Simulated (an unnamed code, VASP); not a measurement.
**Zr3O in VASP and in the unnamed code**

```
Zr O
1.0
     5.65179    0.00000    0.00000
    -2.82589    4.89459    0.00000
     0.00000    0.00000    5.19389
Zr O
6 2
Direct
  0.33988 0.00000 0.00000
  0.33988 0.33988 0.50000
  0.00000 0.33988 0.00000
  0.66012 0.00000 0.50000
  0.66012 0.66012 0.00000
  0.00000 0.66012 0.50000
  0.33333 0.66667 0.25000
  0.66667 0.33333 0.75000
```

Alike in both runs: functional r2SCAN; k mesh 6 × 6 × 8; occupations gaussian, width 0.1 eV; no spin polarisation.

The unnamed code relaxed the structure, and its values are those at the end. VASP's run is a single point on that final structure, the one shown.

```csv
,VASP,unnamed code
version,VASP 6.6.1,unnamed code
potentials or method,"VASP PAW PBE potentials, release 64 (Zr_sv, O), cutoff 520 eV","scalar-relativistic, plane waves, PAW"
valence electrons in the cell,84,84
```

VASP gave:

| Item | Value |
| --- | --- |
| gap on the k mesh at the Fermi level (eV) | none |
| pressure (GPa) | 0.1 |
| rms of the force components (eV/Å) | 0.007 |

Estimate the unnamed code's values.

gap on the k mesh at the Fermi level (eV): none; pressure (GPa): 0.0; rms of the force components (eV/Å): 0.001.

VASP's potentials were made for PBE, not for r2SCAN. A gap of «none» marks a metal or a gap that the smearing closes. The functional is the same, so the differences come from potentials, cutoffs and numerics.

Time and hardware:

|  | VASP | unnamed code |
| --- | --- | --- |
| wall time | not given | 236 s |
| run on | 1 core | 2 threads |
| processor | Intel Xeon 6975P-C (Granite Rapids) | Intel Xeon at 2.7 GHz |
| launch command | `mpirun -np 1 vasp_std > vasp.out` | `dft run input.yaml --threads 2 --pin off --max-ram 5120MiB --backend cpu --events-out ev --progress --plain --runs-dir out` |

Each time is that of a single run on a host shared with other jobs, which can slow it. The unnamed code's time covers its whole relaxation, of 7 steps. The unnamed code was a development build.
